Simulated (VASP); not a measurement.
Here is a VASP 6.6.1 calculation.

Contents of INCAR:

```
SYSTEM = Mg3ZnC
PREC = Accurate
ENCUT = 600
EDIFF = 1E-6
ISMEAR = 1
SIGMA = 0.1
LREAL = .FALSE.
LASPH = .TRUE.
NELM = 120
ALGO = Normal
ISIF = 2
LWAVE = .FALSE.
LCHARG = .FALSE.
GGA = PS
NBANDS = 19
GGA_COMPAT = .FALSE.
```

File KPOINTS:

```
regular mesh
0
G
  5 5 5
  0 0 0
```

Contents of POSCAR:

```
Mg3ZnC
1.0
    4.4361168241      0.0000000000      0.0000000000
    0.0000000000      4.4361168241      0.0000000000
    0.0000000000      0.0000000000      4.4361168241
Mg Zn C
3 1 1
Direct
    0.0000000000      0.5000000000      0.5000000000
    0.5000000000      0.5000000000      0.0000000000
    0.5000000000      0.0000000000      0.5000000000
    0.0000000000      0.0000000000      0.0000000000
    0.5000000000      0.5000000000      0.5000000000
```

Potentials or basis: VASP PAW PBE potentials, release 64 (Mg, Zn, C).

Run with:

```console
$ cat potpaw_PBE.64/Mg/POTCAR potpaw_PBE.64/Zn/POTCAR potpaw_PBE.64/C/POTCAR > POTCAR
$ mpirun -np 1 vasp_std > vasp.out
```

**Question.** What does it give for the pressure?

**Answer.** -3.3 GPa.

**Question.** What does it give for the band gap on the k mesh?

**Answer.** Zero (bands 11 and 12 overlap by 2.90 eV).

Caveat: the cell stands under tension; the PAW data sets were made with another functional, which shifts forces and pressure a little.

Run time: the PBEsol single point behind this (5 atoms in its input) needed 20 s on one MPI rank of Intel Xeon 8481C. The host was shared with other jobs, which can slow a run.
